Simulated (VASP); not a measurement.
A run of VASP 6.6.1 is set up as follows.

The input INCAR:

```
ALGO = Normal
EDIFF = 1E-6
ENCUT = 500
GGA = PE
GGA_COMPAT = False
ISIF = 2
ISMEAR = 0
LASPH = True
LCHARG = False
LMAXMIX = 6
LREAL = False
LWAVE = False
NBANDS = 27
NELM = 200
PREC = Accurate
SIGMA = 0.1
```

File KPOINTS:

```
k-points
0
Gamma
  4 4 2
```

Contents of POSCAR:

```
Er2AlAs3
1.0
    4.0088131266      0.0000000000      0.0000000000
    0.0000000000      4.0088131266      0.0000000000
    0.0000000000      0.0000000000      7.9342457506
Er Al As
2 1 3
Direct
    0.0000000000      0.5000000000      0.6851447819
    0.5000000000      0.0000000000      0.3148552181
    0.0000000000      0.0000000000      0.0000000000
    0.5000000000      0.5000000000      0.0000000000
    0.0000000000      0.5000000000      0.3225018382
    0.5000000000      0.0000000000      0.6774981618
```

Potentials or basis: VASP PAW PBE potentials, release 64 (Er_3, Al, As), 4f in core.

Run with:

```bash
$ cat potpaw_PBE.64/Er_3/POTCAR potpaw_PBE.64/Al/POTCAR potpaw_PBE.64/As/POTCAR > POTCAR
$ mpirun -np 1 vasp_std > vasp.out
```

What does it give for the pressure?

0.4 GPa.

Predict the largest force.

0.004 eV/Å.

What does it give for the band gap on the k mesh?

Zero (bands 18 and 19 overlap by 0.72 eV).

Forces in eV/Å, atoms in the order of the input:
```
Er   0.000  0.000 -0.004
Er   0.000  0.000  0.004
Al   0.000  0.000  0.000
As   0.000  0.000  0.000
As   0.000  0.000  0.002
As   0.000  0.000 -0.002
```

Caveat: the k points lie up to 0.40 Å⁻¹ apart, too coarse for converged energies and pressures of a metal; spin-orbit coupling is left out, which moves the levels of the heavy elements; the 4f electrons are frozen in the core, so they carry no moment and show no levels. Spin polarisation is off, so any magnetic state and its effect on volume and gap are missing.

The PBE single point behind this (6 atoms in its input) took 30 s on one MPI rank of AMD EPYC 9R45 (Zen 5). The host was shared with other jobs.
